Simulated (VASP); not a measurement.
# Ge6Pd (P-4m2) in VASP: single point with PBE

Aim: the single point of Ge6Pd with PBE.

Program: VASP 6.6.1. These are calculated values, not measurements. Logs are shortened: lines on timing, memory, paths and dates and some standing lists are left out, and cuts for length are marked.

### Step 1. The cell of the first run

The structure is tetragonal, space group P-4m2 (No. 115). The conventional cell has a = 5.195 Å, b = 5.195 Å, c = 5.999 Å, α = 90.00°, β = 90.00°, γ = 90.00°. Ge (site symmetry m) has 1 Pd at 2.45 Å and 6 Ge at 2.48 to 3.03 Å within 3.2 Å. Within 3.9 Å of Ge (site symmetry -4m2) lie 10 Ge at 3.00 to 3.03 Å. Ge (site symmetry -4m2) has 10 Ge at 3.00 to 3.53 Å and 4 Pd at 3.67 Å within 3.9 Å. Pd (site symmetry -4m2) has 4 Ge at 2.45 Å within 3.2 Å.

The cell was generated, and may not be a known phase.

### Step 2. Single point, PBE

File INCAR:

```
ALGO     = Normal         # electronic algorithm
EDIFF    = 1E-6           # SCF threshold, eV
ENCUT    = 500            # plane-wave cutoff, eV
GGA      = PE             # functional
GGA_COMPAT= F            
ISIF     = 2              # what is computed and relaxed
ISMEAR   = 0              # smearing method
LASPH    = T              # aspherical terms in the spheres
LCHARG   = F              # write CHGCAR
LREAL    = F              # projectors in reciprocal space
LWAVE    = F              # write WAVECAR
NBANDS   = 56             # bands
NELM     = 120            # most SCF steps
PREC     = Accurate       # precision mode
SIGMA    = 0.2            # smearing width, eV
```

File KPOINTS:

```
k-points
0
Gamma
  3 3 3
```

File POSCAR:

```
Ge6Pd
1.0
    5.1953453490      0.0000000000      0.0000000000
    0.0000000000      5.1953453490      0.0000000000
    0.0000000000      0.0000000000      5.9987764684
Ge Pd
6 1
Direct
    0.7612992621      0.5000000000      0.8403127269
    0.2387007379      0.5000000000      0.8403127269
    0.5000000000      0.2387007379      0.1596872731
    0.5000000000      0.7612992621      0.1596872731
    0.0000000000      0.0000000000      0.0000000000
    0.0000000000      0.0000000000      0.5000000000
    0.5000000000      0.5000000000      0.5000000000
```

Potentials or basis: VASP PAW PBE potentials, release 64 (Ge_d, Pd).

Run with:

```console
> cat potpaw_PBE.64/Ge_d/POTCAR potpaw_PBE.64/Pd/POTCAR > POTCAR
> mpirun -np 1 vasp_std > vasp.out
```

OUTCAR:

```text
EDIFF = 1E-6
   ENCUT = 500
   GGA = PE
   ISIF = 2
   ISMEAR = 0
   LASPH = T
   LREAL = F
   NELM = 120
   PREC = Accurate

 ion  position               nearest neighbor table
   1  0.761  0.500  0.840-   7 2.45   2 2.48   4 2.71   3 2.71   2 2.72
   2  0.239  0.500  0.840-   7 2.45   1 2.48   4 2.71   3 2.71   1 2.72
   3  0.500  0.239  0.160-   7 2.45   4 2.48   1 2.71   2 2.71   4 2.72
   4  0.500  0.761  0.160-   7 2.45   3 2.48   1 2.71   2 2.71   3 2.72
   5  0.000  0.000  0.000-
   6  0.000  0.000  0.500-
   7  0.500  0.500  0.500-   1 2.45   2 2.45   3 2.45   4 2.45

  LATTYP: Found a simple tetragonal cell.
 ALAT       =     5.1953453490
 C/A-ratio  =     1.1546444106

  Lattice vectors:

 A1 = (   5.1953453490,   0.0000000000,   0.0000000000)
 A2 = (   0.0000000000,   5.1953453490,   0.0000000000)
 A3 = (   0.0000000000,   0.0000000000,   5.9987764684)

Analysis of symmetry for initial positions (statically):
=====================================================================
 Subroutine PRICEL returns:
 Original cell was already a primitive cell.

 Routine SETGRP: Setting up the symmetry group for a
 simple tetragonal supercell.

 Subroutine GETGRP returns: Found  8 space group operations
 (whereof  8 operations were pure point group operations)
 out of a pool of 16 trial point group operations.

The static configuration has the point symmetry D_2d.

Analysis of symmetry for dynamics (positions and initial velocities):
=====================================================================
 Subroutine PRICEL returns:
 Original cell was already a primitive cell.

 Routine SETGRP: Setting up the symmetry group for a
 simple tetragonal supercell.

 Subroutine GETGRP returns: Found  8 space group operations
 (whereof  8 operations were pure point group operations)
 out of a pool of 16 trial point group operations.

The dynamic configuration has the point symmetry D_2d.

 Subroutine INISYM returns: Found  8 space group operations
 (whereof  8 operations are pure point group operations),
 and found     1 'primitive' translations

----------------------------------------------------------------------------------------

                                     Primitive cell

  volume of cell :     161.9167

  direct lattice vectors                    reciprocal lattice vectors
     5.195345349  0.000000000  0.000000000     0.192479986  0.000000000  0.000000000
[... 80 lines left out ...]
   NSW    =      0    number of steps for IOM
   IBRION =     -1    ionic relax: 0-MD 1-quasi-New 2-CG
   NFREE  =      0    steps in history (QN), initial steepest desc. (CG)
   ISIF   =      2    stress and relaxation
   ISYM   =      2    0-nonsym 1-usesym 2-fastsym
   POTIM  = 0.5000    time-step for ionic-motion
   TEBEG  =    0.0;   TEEND  =   0.0 temperature during run
   PSTRESS=    0.0 pullay stress
   NELECT =      94.0000    total number of electrons
   NUPDOWN=      -1.0000    fix difference up-down
   EMIN   =  10.00;   EMAX   =-10.00  energy-range for DOS
   EFERMI =   0.00;   METHOD = LEGACY
   ISMEAR =     0;   SIGMA  =   0.20  broadening in eV -4-tet -1-fermi 0-gaus
   EFERMI_NEDOS =   21; number of points for ismear=-14 and -15
   IALGO  =     38    algorithm
   IMIX   =      4    mixing-type and parameters
     AMIX     =   0.40;   BMIX     =  1.00
     AMIX_MAG =   1.60;   BMIX_MAG =  1.00
  volume/ion in A,a.u.               =      23.13       156.10
  Fermi-wavevector in a.u.,A,eV,Ry     =   1.365695  2.580789 25.376524  1.865122
  Thomas-Fermi vector in A             =   2.491901
   LORBIT       =      0    0 simple, 1 ext, 2 COOP (PROOUT), +10 PAW based schemes
   GGA     = PE    functional components
   LHFCALC =     F    Hartree Fock is set to
   AEXX    =    0.0000 exact exchange contribution
   IVDW    =     0    specifies the selected vdW correction
   LEPSILON=     F    determine dielectric tensor
   LRPA    =     F    only Hartree local field effects (RPA)
 non-spin polarized calculation
 Gauss-broadening in eV      SIGMA  =   0.20
  energy-cutoff  :      500.00
  volume of cell :      161.92
 maximum number of plane-waves:      4119
 NGX is ok and might be reduce to    40

 number of electron      94.0000091 magnetization

 Free energy of the ion-electron system (eV)
  ---------------------------------------------------
  ext. energy  EPLUGINS =         0.00000000
  ---------------------------------------------------
  free energy    TOTEN  =       -29.63442983 eV

  energy without entropy =      -29.52308154  energy(sigma->0) =      -29.57875569

 E-fermi :   4.7178     XC(G=0): -10.0370

 val. band max:        4.6745368372   @ k =   0.3333   0.0000   0.3333
 cond. band min:       4.7747915866   @ k =   0.3333   0.3333   0.0000
 fundamental gap:      0.1002547494
 Fermi energy:         4.7177879064

 k-point     1 :       0.0000    0.0000    0.0000
  band No.  band energies     occupation
      1     -20.4280      2.00000
      2     -20.4261      2.00000
      3     -20.3559      2.00000
      4     -20.3559      2.00000
      5     -20.3370      2.00000
      6     -20.0967      2.00000
[... 343 lines left out ...]
     55       8.5437      0.00000
     56       9.2122      0.00000

------------------------ aborting loop because EDIFF is reached ----------------------------------------

  FORCE on cell =-STRESS in cart. coord.  units (eV):
  Direction    XX          YY          ZZ          XY          YZ          ZX
  --------------------------------------------------------------------------------------
  -------------------------------------------------------------------------------------
  Total        0.0948746      0.0948746      0.0570160      0.0000000      0.0000000     -0.0000000
  in kB        0.9387914      0.9387914      0.5641771      0.0000000      0.0000000     -0.0000000
  external PRESSURE =       0.8139200 kB  Pullay stress =       0.0000000 kB

 VOLUME and BASIS-vectors are now :
 -----------------------------------------------------------------------------
  energy-cutoff  :      500.00
  volume of cell :      161.92
      direct lattice vectors                 reciprocal lattice vectors
     5.195345349  0.000000000  0.000000000     0.192479986  0.000000000  0.000000000
     0.000000000  5.195345349  0.000000000     0.000000000  0.192479986  0.000000000
     0.000000000  0.000000000  5.998776468     0.000000000  0.000000000  0.166700661

 POSITION                                       TOTAL-FORCE (eV/Angst)
 -----------------------------------------------------------------------------------
      3.95521      2.59767      5.04085        -0.005755      0.000000      0.015792
      1.24013      2.59767      5.04085         0.005755     -0.000000      0.015792
      2.59767      1.24013      0.95793         0.000000      0.005755     -0.015792
      2.59767      3.95521      0.95793        -0.000000     -0.005755     -0.015792
      0.00000      0.00000      0.00000        -0.000000      0.000000      0.000000
      0.00000      0.00000      2.99939        -0.000000      0.000000      0.000000
      2.59767      2.59767      2.99939        -0.000000      0.000000      0.000000
 -----------------------------------------------------------------------------------
    total drift:                                0.000000     -0.000000     -0.000000

  FREE ENERGIE OF THE ION-ELECTRON SYSTEM (eV)
  ---------------------------------------------------
  free  energy   TOTEN  =       -29.6344298336 eV

  energy  without entropy=      -29.5230815398  energy(sigma->0) =      -29.57875569
```

It took 73 s on 1 thread of Intel Xeon 8481C, shared host; peak memory 0.26 GiB.

Results:

| Property | Result |
| --- | --- |
| Free energy | -29.6344 eV |
| Pressure | 0.1 GPa |
| Largest force | 0.017 eV/Å |
| Band gap on the k mesh | zero (bands 47 and 48 overlap by 0.34 eV) |

Forces on the atoms (eV/Å):
```
Ge  -0.006  0.000  0.016
Ge   0.006  0.000  0.016
Ge   0.000  0.006 -0.016
Ge   0.000 -0.006 -0.016
Ge   0.000  0.000  0.000
Ge   0.000  0.000  0.000
Pd   0.000  0.000  0.000
```

Caveat: the k points lie up to 0.40 Å⁻¹ apart.

The gap in the log of VASP goes by the Fermi energy; the results here count the filled bands.